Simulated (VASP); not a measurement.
# Co (Pm-3m) in VASP: notebook

Co is run at these levels: revPBE; tasks: single point.

All numbers are computed with VASP 6.6.1; they aren't measurements. Logs are shortened: lines on timing, memory, paths and dates and some standing lists are left out, and cuts for length are marked.

## 1. The cell of the first run

It takes space group Pm-3m (No. 221, cubic). Conventional cell: a = 2.204 Å, b = 2.204 Å, c = 2.204 Å, α = 90.00°, β = 90.00°, γ = 90.00°. Co (site symmetry m-3m) has 6 Co at 2.20 Å within 2.9 Å.

## 2. Single point, revPBE (volume scaled by 0.88)

The input, INCAR:

```
PREC     = Accurate       # precision mode
ENCUT    = 520            # plane-wave cutoff, eV
EDIFF    = 1E-7           # SCF threshold, eV
ISMEAR   = -1             # smearing method
SIGMA    = 0.1            # smearing width, eV
LREAL    = False          # projectors in reciprocal space
LASPH    = True           # aspherical terms in the spheres
NELM     = 60             # most SCF steps
ALGO     = Normal         # electronic algorithm
ISIF     = 2              # what is computed and relaxed
LWAVE    = False          # write WAVECAR
LCHARG   = False          # write CHGCAR
GGA      = RE             # functional
NBANDS   = 10             # bands
```

The input, KPOINTS:

```
Automatic mesh
0
Gamma
  15 15 15
```

The input, POSCAR:

```
Co
1.0
    2.2039338055      0.0000000000      0.0000000000
    0.0000000000      2.2039338055      0.0000000000
    0.0000000000      0.0000000000      2.2039338055
Co
1
Direct
    0.0000000000      0.0000000000      0.0000000000
```

Potentials or basis: VASP PAW PBE potentials, release 64 (Co).

The run is started by

```bash
$ cat potpaw_PBE.64/Co/POTCAR > POTCAR
$ mpirun -np 1 vasp_std > vasp.out
```

OUTCAR:

```text
PREC = Accurate
   ENCUT = 520
   EDIFF = 1E-7
   ISMEAR = -1
   LREAL = False
   LASPH = True
   NELM = 60
   ISIF = 2
   GGA = RE

 ion  position               nearest neighbor table
   1  0.000  0.000  0.000-

  LATTYP: Found a simple cubic cell.
 ALAT       =     2.2039338055

  Lattice vectors:

 A1 = (   2.2039338055,   0.0000000000,   0.0000000000)
 A2 = (   0.0000000000,   2.2039338055,   0.0000000000)
 A3 = (   0.0000000000,   0.0000000000,   2.2039338055)

Analysis of symmetry for initial positions (statically):
=====================================================================
 Subroutine PRICEL returns:
 Original cell was already a primitive cell.

 Routine SETGRP: Setting up the symmetry group for a
 simple cubic supercell.

 Subroutine GETGRP returns: Found 48 space group operations
 (whereof 48 operations were pure point group operations)
 out of a pool of 48 trial point group operations.

The static configuration has the point symmetry O_h .

Analysis of symmetry for dynamics (positions and initial velocities):
=====================================================================
 Subroutine PRICEL returns:
 Original cell was already a primitive cell.

 Routine SETGRP: Setting up the symmetry group for a
 simple cubic supercell.

 Subroutine GETGRP returns: Found 48 space group operations
 (whereof 48 operations were pure point group operations)
 out of a pool of 48 trial point group operations.

The dynamic configuration has the point symmetry O_h .

 Subroutine INISYM returns: Found 48 space group operations
 (whereof 48 operations are pure point group operations),
 and found     1 'primitive' translations

----------------------------------------------------------------------------------------

                                     Primitive cell

  volume of cell :      10.7052

  direct lattice vectors                    reciprocal lattice vectors
     2.203933806  0.000000000  0.000000000     0.453734136  0.000000000  0.000000000
     0.000000000  2.203933806  0.000000000     0.000000000  0.453734136  0.000000000
     0.000000000  0.000000000  2.203933806     0.000000000  0.000000000  0.453734136

  length of vectors
     2.203933806  2.203933806  2.203933806     0.453734136  0.453734136  0.453734136

  position of ions in fractional coordinates (direct lattice)
     0.000000000  0.000000000  0.000000000
[... 72 lines left out ...]
   LSORBIT =      F    spin-orbit coupling
   LASPH  =      T    aspherical Exc in radial PAW
   ENCUT  =  520.0 eV  38.22 Ry    6.18 a.u.   4.10  4.10  4.10*2*pi/ulx,y,z
   NELM   =     60;   NELMIN=  2; NELMDL= -5     # of ELM steps
   EDIFF  = 0.1E-06   stopping-criterion for ELM
   LREAL  =      F    real-space projection
   EDIFFG = 0.1E-05   stopping-criterion for IOM
   NSW    =      0    number of steps for IOM
   IBRION =     -1    ionic relax: 0-MD 1-quasi-New 2-CG
   NFREE  =      0    steps in history (QN), initial steepest desc. (CG)
   ISIF   =      2    stress and relaxation
   ISYM   =      2    0-nonsym 1-usesym 2-fastsym
   POTIM  = 0.5000    time-step for ionic-motion
   TEBEG  =    0.0;   TEEND  =   0.0 temperature during run
   PSTRESS=    0.0 pullay stress
   NELECT =       9.0000    total number of electrons
   NUPDOWN=      -1.0000    fix difference up-down
   EMIN   =  10.00;   EMAX   =-10.00  energy-range for DOS
   EFERMI =   0.00;   METHOD = LEGACY
   ISMEAR =    -1;   SIGMA  =   0.10  broadening in eV -4-tet -1-fermi 0-gaus
   EFERMI_NEDOS =   21; number of points for ismear=-14 and -15
   IALGO  =     38    algorithm
   IMIX   =      4    mixing-type and parameters
     AMIX     =   0.40;   BMIX     =  1.00
     AMIX_MAG =   1.60;   BMIX_MAG =  1.00
  volume/ion in A,a.u.               =      10.71        72.24
  Fermi-wavevector in a.u.,A,eV,Ry     =   1.545102  2.919819 32.481730  2.387340
  Thomas-Fermi vector in A             =   2.650528
   LORBIT       =      0    0 simple, 1 ext, 2 COOP (PROOUT), +10 PAW based schemes
   GGA     = RE    functional components
   LHFCALC =     F    Hartree Fock is set to
   AEXX    =    0.0000 exact exchange contribution
   IVDW    =     0    specifies the selected vdW correction
   LEPSILON=     F    determine dielectric tensor
   LRPA    =     F    only Hartree local field effects (RPA)
 non-spin polarized calculation
  energy-cutoff  :      520.00
  volume of cell :       10.71
 maximum number of plane-waves:       298
   NGX =  9   NGY =  9   NGZ =  9

 number of electron       9.0000017 magnetization

 Free energy of the ion-electron system (eV)
  ---------------------------------------------------
  ext. energy  EPLUGINS =         0.00000000
  ---------------------------------------------------
  free energy    TOTEN  =        -5.52196878 eV

  energy without entropy =       -5.43952467  energy(sigma->0) =       -5.48074672

 E-fermi :  10.6221     XC(G=0): -13.3068

 val. band max:       10.6180357609   @ k =   0.2000   0.0667   0.0000
 cond. band min:      10.6251958165   @ k =   0.1333   0.1333   0.0667
 fundamental gap:      0.0071600556
 Fermi energy:        10.6220950730

 k-point     1 :       0.0000    0.0000    0.0000
  band No.  band energies     occupation
      1       1.7238      2.00000
      2       6.4717      2.00000
      3       6.4717      2.00000
      4      11.1850      0.00716
      5      11.1850      0.00716
      6      11.1850      0.00716
      7      32.2774      0.00000
      8      32.2774      0.00000
      9      32.2774      0.00000
     10      36.6093      0.00000
[... 287 lines left out ...]
 k-point    24 :       0.3333    0.2000    0.0000
  band No.  band energies     occupation
      1       5.6790      2.00000
      2       7.3153      2.00000
      3       8.3723      2.00000
      4      10.0859      1.99066
      5      10.3646      1.85841
      6      10.7767      0.35137
      7      20.2691      0.00000
      8      28.2232      0.00000
      9      37.3698      0.00000
     10      38.5980      0.00000

 [... further k-points ...]
[... 5 lines left out ...]
  --------------------------------------------------------------------------------------
  -------------------------------------------------------------------------------------
  Total        1.8631794      1.8631794      1.8631794      0.0000000      0.0000000     -0.0000000
  in kB      278.8493387    278.8493387    278.8493387      0.0000000      0.0000000     -0.0000000
  external PRESSURE =     278.8493387 kB  Pullay stress =       0.0000000 kB

 VOLUME and BASIS-vectors are now :
 -----------------------------------------------------------------------------
  energy-cutoff  :      520.00
  volume of cell :       10.71
      direct lattice vectors                 reciprocal lattice vectors
     2.203933806  0.000000000  0.000000000     0.453734136  0.000000000  0.000000000
     0.000000000  2.203933806  0.000000000     0.000000000  0.453734136  0.000000000
     0.000000000  0.000000000  2.203933806     0.000000000  0.000000000  0.453734136

 POSITION                                       TOTAL-FORCE (eV/Angst)
 -----------------------------------------------------------------------------------
      0.00000      0.00000      0.00000         0.000000      0.000000      0.000000
 -----------------------------------------------------------------------------------
    total drift:                               -0.000000      0.000000      0.000000

  FREE ENERGIE OF THE ION-ELECTRON SYSTEM (eV)
  ---------------------------------------------------
  free  energy   TOTEN  =        -5.5219687778 eV

  energy  without entropy=       -5.4395246713  energy(sigma->0) =       -5.48074672
```

OSZICAR:

```text
N       E                     dE             d eps       ncg     rms          rms(c)
DAV:   1     0.246873540432E+02    0.24687E+02   -0.41233E+03  2432   0.107E+03
DAV:   2    -0.556135634070E+01   -0.30249E+02   -0.29085E+02  2436   0.154E+02
DAV:   3    -0.627752019943E+01   -0.71616E+00   -0.70993E+00  2738   0.299E+01
DAV:   4    -0.628655551448E+01   -0.90353E-02   -0.90315E-02  2874   0.300E+00
DAV:   5    -0.628679642346E+01   -0.24091E-03   -0.24090E-03  2850   0.437E-01    0.913E+00
DAV:   6    -0.565723452539E+01    0.62956E+00   -0.81811E+00  2626   0.425E+01    0.305E+00
DAV:   7    -0.553672413590E+01    0.12051E+00   -0.89715E-01  2638   0.140E+01    0.169E+00
DAV:   8    -0.552282805389E+01    0.13896E-01   -0.17442E-02  3498   0.124E+00    0.399E-01
DAV:   9    -0.552197783141E+01    0.85022E-03   -0.97023E-04  3422   0.225E-01    0.699E-02
DAV:  10    -0.552197350729E+01    0.43241E-05   -0.90042E-06  2722   0.380E-02    0.165E-02
DAV:  11    -0.552196856970E+01    0.49376E-05   -0.46527E-07  2716   0.717E-03    0.221E-03
DAV:  12    -0.552196869914E+01   -0.12943E-06   -0.12893E-08  1528   0.917E-04    0.618E-04
DAV:  13    -0.552196877777E+01   -0.78639E-07   -0.18061E-09  1290   0.349E-04
   1 F= -.55219688E+01 E0= -.54807467E+01  d E =-.824441E-01
```

stdout:

```text
POSCAR found type information on POSCAR Co
 POSCAR found :  1 types and       1 ions
 scaLAPACK will be used
 -----------------------------------------------------------------------------
|                                                                             |
|                                                                             |
|     You enforced a specific xc type in the INCAR file but a different       |
|     I HOPE YOU KNOW WHAT YOU ARE DOING!                                     |
|                                                                             |
 -----------------------------------------------------------------------------

 LDA part: xc-table for (Slater+PW92), standard interpolation
 POSCAR, INCAR and KPOINTS ok, starting setup
 FFT: planning ... GRIDC
 FFT: planning ... GRID_SOFT
 FFT: planning ... GRID
 WAVECAR not read
 entering main loop
```

It took 3.5 s on 1 thread of Intel Xeon 6975P-C (Granite Rapids), shared host; peak memory 0.12 GiB.

Results:

* Free energy: -5.5220 eV
* Pressure: 27.9 GPa

Caveat: the PAW data sets were made with another functional, which shifts forces and pressure a little; the run has no spin polarisation.

## 3. Single point, revPBE (volume scaled by 0.92)

The input, INCAR:

```
SYSTEM = Co
  PREC = Accurate
  ENCUT = 520
  EDIFF = 1E-6
  ISMEAR = -1
  SIGMA = 0.1
  LREAL = .FALSE.
  LASPH = .TRUE.
  NELM = 80
  ALGO = Normal
  ISIF = 2
  LWAVE = .FALSE.
  LCHARG = .TRUE.
  GGA = RE
  LELF = .TRUE.
  LVHAR = .TRUE.
  NBANDS = 10
```

The input, KPOINTS:

```
regular mesh
0
G
  15 15 15
  0 0 0
```

The input, POSCAR:

```
Co
1.0
    2.2368331903      0.0000000000      0.0000000000
    0.0000000000      2.2368331903      0.0000000000
    0.0000000000      0.0000000000      2.2368331903
Co
1
Direct
    0.0000000000      0.0000000000      0.0000000000
```

Potentials or basis: VASP PAW PBE potentials, release 64 (Co).

The run is started by

```bash
$ cat potpaw_PBE.64/Co/POTCAR > POTCAR
$ mpirun -np 1 vasp_std > vasp.out
```

Wall time 5.7 s (1 thread of Intel Xeon 6975P-C (Granite Rapids), shared host); peak memory 0.12 GiB.

The run converged. Its results:

| Property | Result |
| --- | --- |
| Free energy | -5.5881 eV |
| Pressure | 16.1 GPa |

Levels at points of the mesh, in eV from the Fermi level:
```csv
k point,band 3,band 4,band 5,band 6,band 7,band 8
"(0.00, 0.00, 0.00)",-3.90,0.53,0.53,0.53,21.09,21.09
```

Caveat: the PAW data sets were made with another functional, which shifts forces and pressure a little; the run has no spin polarisation. Spin polarisation is off, so any magnetic state and its effect on volume and gap are missing.

## 4. Single point, revPBE (volume scaled by 0.96)

The input, INCAR:

```
SYSTEM = Co
PREC = Accurate
ENCUT = 520
EDIFF = 1E-6
ISMEAR = -1
SIGMA = 0.1
LREAL = .FALSE.
LASPH = .TRUE.
NELM = 60
ALGO = Normal
ISIF = 2
LWAVE = .FALSE.
LCHARG = .FALSE.
GGA = RE
NBANDS = 10
```

The input, KPOINTS:

```
Automatic mesh
0
G
  15 15 15
  0 0 0
```

The input, POSCAR:

```
Co
1.0
    2.2687922680      0.0000000000      0.0000000000
    0.0000000000      2.2687922680      0.0000000000
    0.0000000000      0.0000000000      2.2687922680
Co
1
Direct
    0.0000000000      0.0000000000      0.0000000000
```

Potentials or basis: VASP PAW PBE potentials, release 64 (Co).

The run is started by

```bash
$ cat potpaw_PBE.64/Co/POTCAR > POTCAR
$ mpirun -np 1 vasp_std > vasp.out
```

OUTCAR:

```text
SYSTEM = Co
   PREC = Accurate
   ENCUT = 520
   EDIFF = 1E-6
   ISMEAR = -1
   LREAL = .FALSE.
   LASPH = .TRUE.
   NELM = 60
   ISIF = 2
   GGA = RE

 ion  position               nearest neighbor table
   1  0.000  0.000  0.000-

  LATTYP: Found a simple cubic cell.
 ALAT       =     2.2687922680

  Lattice vectors:

 A1 = (   2.2687922680,   0.0000000000,   0.0000000000)
 A2 = (   0.0000000000,   2.2687922680,   0.0000000000)
 A3 = (   0.0000000000,   0.0000000000,   2.2687922680)

Analysis of symmetry for initial positions (statically):
=====================================================================
 Subroutine PRICEL returns:
 Original cell was already a primitive cell.

 Routine SETGRP: Setting up the symmetry group for a
 simple cubic supercell.

 Subroutine GETGRP returns: Found 48 space group operations
 (whereof 48 operations were pure point group operations)
 out of a pool of 48 trial point group operations.

The static configuration has the point symmetry O_h .

Analysis of symmetry for dynamics (positions and initial velocities):
=====================================================================
 Subroutine PRICEL returns:
 Original cell was already a primitive cell.

 Routine SETGRP: Setting up the symmetry group for a
 simple cubic supercell.

 Subroutine GETGRP returns: Found 48 space group operations
 (whereof 48 operations were pure point group operations)
 out of a pool of 48 trial point group operations.

The dynamic configuration has the point symmetry O_h .

 Subroutine INISYM returns: Found 48 space group operations
 (whereof 48 operations are pure point group operations),
 and found     1 'primitive' translations

----------------------------------------------------------------------------------------

                                     Primitive cell

[... 104 lines left out ...]
   EFERMI_NEDOS =   21; number of points for ismear=-14 and -15
   IALGO  =     38    algorithm
   IMIX   =      4    mixing-type and parameters
     AMIX     =   0.40;   BMIX     =  1.00
     AMIX_MAG =   1.60;   BMIX_MAG =  1.00
  volume/ion in A,a.u.               =      11.68        78.81
  Fermi-wavevector in a.u.,A,eV,Ry     =   1.500932  2.836350 30.651151  2.252796
  Thomas-Fermi vector in A             =   2.612368
   LORBIT       =      0    0 simple, 1 ext, 2 COOP (PROOUT), +10 PAW based schemes
   GGA     = RE    functional components
   LHFCALC =     F    Hartree Fock is set to
   AEXX    =    0.0000 exact exchange contribution
   IVDW    =     0    specifies the selected vdW correction
   LEPSILON=     F    determine dielectric tensor
   LRPA    =     F    only Hartree local field effects (RPA)
 non-spin polarized calculation
  energy-cutoff  :      520.00
  volume of cell :       11.68
 maximum number of plane-waves:       321
 NGX is ok and might be reduce to    18
   NGX =  9   NGY =  9   NGZ =  9

 number of electron       8.9999996 magnetization

 Free energy of the ion-electron system (eV)
  ---------------------------------------------------
  ext. energy  EPLUGINS =         0.00000000
  ---------------------------------------------------
  free energy    TOTEN  =        -5.62240785 eV

  energy without entropy =       -5.52945107  energy(sigma->0) =       -5.57592946

 E-fermi :   9.3270     XC(G=0): -12.8000

 val. band max:        9.3255780193   @ k =   0.2000   0.0667   0.0000
 cond. band min:       9.3314381332   @ k =   0.1333   0.1333   0.0667
 fundamental gap:      0.0058601138
 Fermi energy:         9.3270284095

 k-point     1 :       0.0000    0.0000    0.0000
  band No.  band energies     occupation
      1       1.0019      2.00000
      2       5.6529      2.00000
      3       5.6529      2.00000
      4       9.8194      0.01444
      5       9.8194      0.01444
      6       9.8194      0.01444
      7      29.8808      0.00000
      8      29.8808      0.00000
      9      29.8808      0.00000
     10      33.9371      0.00000
[... 287 lines left out ...]
 k-point    24 :       0.3333    0.2000    0.0000
  band No.  band energies     occupation
      1       4.7899      2.00000
      2       6.3994      2.00000
      3       7.3264      2.00000
      4       8.8594      1.98154
      5       9.0946      1.82180
      6       9.4628      0.40911
      7      18.3332      0.00000
      8      25.9634      0.00000
      9      34.7462      0.00000
     10      35.7996      0.00000

 [... further k-points ...]
[... 5 lines left out ...]
  --------------------------------------------------------------------------------------
  -------------------------------------------------------------------------------------
  Total        0.4975144      0.4975144      0.4975144     -0.0000000      0.0000000      0.0000000
  in kB       68.2546149     68.2546149     68.2546149     -0.0000000      0.0000000      0.0000000
  external PRESSURE =      68.2546149 kB  Pullay stress =       0.0000000 kB

 VOLUME and BASIS-vectors are now :
 -----------------------------------------------------------------------------
  energy-cutoff  :      520.00
  volume of cell :       11.68
      direct lattice vectors                 reciprocal lattice vectors
     2.268792268  0.000000000  0.000000000     0.440763138  0.000000000  0.000000000
     0.000000000  2.268792268  0.000000000     0.000000000  0.440763138  0.000000000
     0.000000000  0.000000000  2.268792268     0.000000000  0.000000000  0.440763138

 POSITION                                       TOTAL-FORCE (eV/Angst)
 -----------------------------------------------------------------------------------
      0.00000      0.00000      0.00000         0.000000      0.000000      0.000000
 -----------------------------------------------------------------------------------
    total drift:                               -0.000000      0.000000      0.000000

  FREE ENERGIE OF THE ION-ELECTRON SYSTEM (eV)
  ---------------------------------------------------
  free  energy   TOTEN  =        -5.6224078484 eV

  energy  without entropy=       -5.5294510715  energy(sigma->0) =       -5.57592946
```

Wall time 5.9 s (1 thread of Intel Xeon 6975P-C (Granite Rapids), shared host); peak memory 0.13 GiB.

What came out:

* Free energy: -5.6224 eV
* Pressure: 6.8 GPa

Levels at points of the mesh, in eV from the Fermi level:
```
           k point  band 1  band 2  band 3  band 4  band 5  band 6  band 7  band 8  band 9  band 10
(0.00, 0.00, 0.00)   -8.33   -3.67   -3.67    0.49    0.49    0.49   20.55   20.55   20.55    24.61
```

Caveat: the PAW data sets were made with another functional, which shifts forces and pressure a little; the run has no spin polarisation.

## 5. Summary

| cell | gap on the mesh (eV) | pressure (GPa) |
| --- | --- | --- |
| a = 2.204 Å, 1 atom | none | 27.9 |
| a = 2.237 Å, 1 atom | none | 16.1 |
| a = 2.269 Å, 1 atom | none | 6.8 |

Alike in all rows: task single point; level revPBE; potentials or basis VASP PAW PBE potentials, release 64 (Co); no spin polarisation; k mesh 15 × 15 × 15; cutoff (eV) 520; smearing fermi-dirac 0.1 eV.

Caveats: the PAW data sets were made with another functional, which shifts forces and pressure a little; the run has no spin polarisation.

Absolute energies hang on the potentials; compare differences alone.
